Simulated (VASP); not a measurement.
Input of a VASP 6.6.1 run:

The input INCAR:

```
SYSTEM = AlCo
ALGO = Normal ; EDIFF = 1E-6
ENCUT = 520 ; GGA = PS
ISIF = 2 ; ISMEAR = 0
LASPH = .True. ; LCHARG = .False.
LREAL = Auto ; LWAVE = .False.
NBANDS = 62 ; NELM = 80
PREC = Accurate ; SIGMA = 0.05
```

KPOINTS

```
k-points
0
Gamma
  1 1 11
  0 0 0
```

The input POSCAR:

```
AlCo
1.0
   13.6000000000      0.0000000000      0.0000000000
    0.0000000000     13.3000000000      0.0000000000
    0.0000000000      0.0000000000      4.7486501699
Al Co
8 8
Direct
    0.3335650847      0.3540424667     -0.0093511426
    0.3335650847      0.6459575333     -0.0093511426
    0.5800222922      0.5000000000     -0.0203780774
    0.5000000000      0.3321118413      0.3333333333
    0.5000000000      0.6678881587      0.3333333333
    0.4199777078      0.5000000000      0.6870447440
    0.6664349153      0.3540424667      0.6760178093
    0.6664349153      0.6459575333      0.6760178093
    0.4103183474      0.5000000000      0.1930247011
    0.3447050728      0.3632012547      0.4906943860
    0.3447050728      0.6367987453      0.4906943860
    0.6552949272      0.3632012547      0.1759722807
    0.6552949272      0.6367987453      0.1759722807
    0.5896816526      0.5000000000      0.4736419656
    0.5000000000      0.3507456953      0.8333333333
    0.5000000000      0.6492543047      0.8333333333
```

Potentials or basis: VASP PAW PBE potentials, release 64 (Al, Co).

The run is started by

```bash
$ cat potpaw_PBE.64/Al/POTCAR potpaw_PBE.64/Co/POTCAR > POTCAR
$ mpirun -np 1 vasp_std > vasp.out
```

Task: What does it give for the largest force?

Result: 0.037 eV/Å.

Task: Predict the band gap on the k mesh.

Result: Zero (bands 48 and 49 overlap by 0.12 eV).

Forces on the atoms (eV/Å):
```
Al   0.001  0.006  0.007
Al   0.001 -0.006  0.007
Al  -0.007  0.000  0.023
Al   0.000  0.008  0.000
Al   0.000 -0.008  0.000
Al   0.007  0.000 -0.023
Al  -0.001  0.006 -0.007
Al  -0.001 -0.006 -0.007
Co   0.004  0.000  0.005
Co  -0.028 -0.025 -0.002
Co  -0.028  0.025 -0.002
Co   0.028 -0.025  0.002
Co   0.028  0.025  0.002
Co  -0.004  0.000 -0.005
Co   0.000 -0.021  0.000
Co   0.000  0.021  0.000
```

Caveat: the PAW data sets were made with another functional, which shifts forces and pressure a little; the run has no spin polarisation. Spin polarisation is off, so any magnetic state and its effect on volume and gap are missing.

The PBEsol single point behind this (16 atoms in its input) took 7.1 min (wall time) on one MPI rank of Intel Xeon 6975P-C (Granite Rapids). The host was shared with other jobs.
